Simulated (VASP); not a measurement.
**LiH: single point with LDA**

LiH:

```
Li H
1.0
     0.00000    2.03675    2.03675
     2.03675    0.00000    2.03675
     6.11025    6.11025    0.00000
Li H
3 3
Cartesian
  0.0000 0.0000 0.0000
  2.0367 2.0367 0.0000
  4.0735 4.0735 0.0000
  2.0368 2.0368 2.0368
  4.0735 4.0735 2.0368
  6.1102 6.1102 2.0368
```

```
Program             : VASP 6.6.1
Task                : single point
Functional          : LDA
Potentials or basis : VASP PAW LDA potentials, release 64 (Li_sv, H)
Cutoff              : 750 eV
k mesh              : 6 × 6 × 6
Occupations         : gaussian, width 0.1 eV
Spin                : no spin polarisation
```

```json
{
 "Pressure": "-4.2 GPa",
 "Band gap on the k mesh": "2.65 eV"
}
```

Levels at points of the mesh, in eV from the valence-band top:
```tsv
k point	band 4	band 5	band 6	band 7	band 8	band 9
(0.00, 0.00, 0.00)	-5.38	-3.63	-3.63	6.86	6.86	13.73
(0.50, 0.00, 0.00)	-2.62	-1.11	-1.11	4.38	4.38	4.52
(0.50, 0.50, 0.00)	-2.22	-2.22	0.00	2.65	4.89	4.89
(0.00, 0.00, 0.50)	-4.91	-4.91	-2.62	4.52	11.89	11.89
```

Wall time 38 s on 1 thread of Intel Xeon 8481C, on a shared host, peak memory 0.2 GiB.

Caveat: the cell stands under tension. LDA gaps usually lie below the measured ones, often by a third to a half.
